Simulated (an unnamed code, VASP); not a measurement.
AgRh4: VASP beside the unnamed code

```
Ag Rh
1.0
    -2.86735    2.86735    2.86735
     2.86735   -2.86735    2.86735
     2.86735    2.86735   -2.86735
Ag Rh
1 4
Direct
  0.00000 0.00000 0.00000
  0.00000 0.00000 0.50000
  0.00000 0.50000 0.00000
  0.50000 0.00000 0.00000
  0.50000 0.50000 0.50000
```

Change from the starting cell: species swapped into the MnGa4 type (Im-3m, No. 229).

Alike in both runs: task relaxation of cell and atoms; functional PBE; k mesh 10 × 10 × 10; occupations gaussian, width 0.1 eV; no spin polarisation.

```csv
,VASP,unnamed code
version,VASP 6.6.1,unnamed code
potentials or method,"VASP PAW PBE potentials, release 64 (Ag, Rh_pv)","scalar-relativistic, plane waves, PAW"
plane-wave cutoff (eV),600,420
valence electrons in the cell,71,87
```

|  | VASP | unnamed code | unnamed code less VASP |
| --- | --- | --- | --- |
| gap on the k mesh at the Fermi level, each at its own relaxed structure (eV) | none | none | - |
| relaxed volume (Å³/atom) | 18.82 | 18.84 | +0.026 |
| relaxed length of the cell vector where the two differ most in proportion (Å) | 4.963 | 4.965 | +0.0022 |

A gap of «none» marks a metal or a gap that the smearing closes. VASP's potentials hold 71 valence electrons a cell and the unnamed code's 87, so a difference there can come from the potentials and not from the codes.

Time and hardware:

- unnamed code: 33 s of wall time on 1 thread of an AMD EPYC 7R13 (Zen 3), started by `dft run input.yaml --threads 1 --pin off --max-ram 2560MiB --backend cpu --events-out ev --progress --plain --runs-dir out`.

Each time is that of a single run on a host shared with other jobs, which can slow it. The unnamed code's time covers its whole relaxation, of 3 steps. The unnamed code was a development build. These times show the scale of the cost.
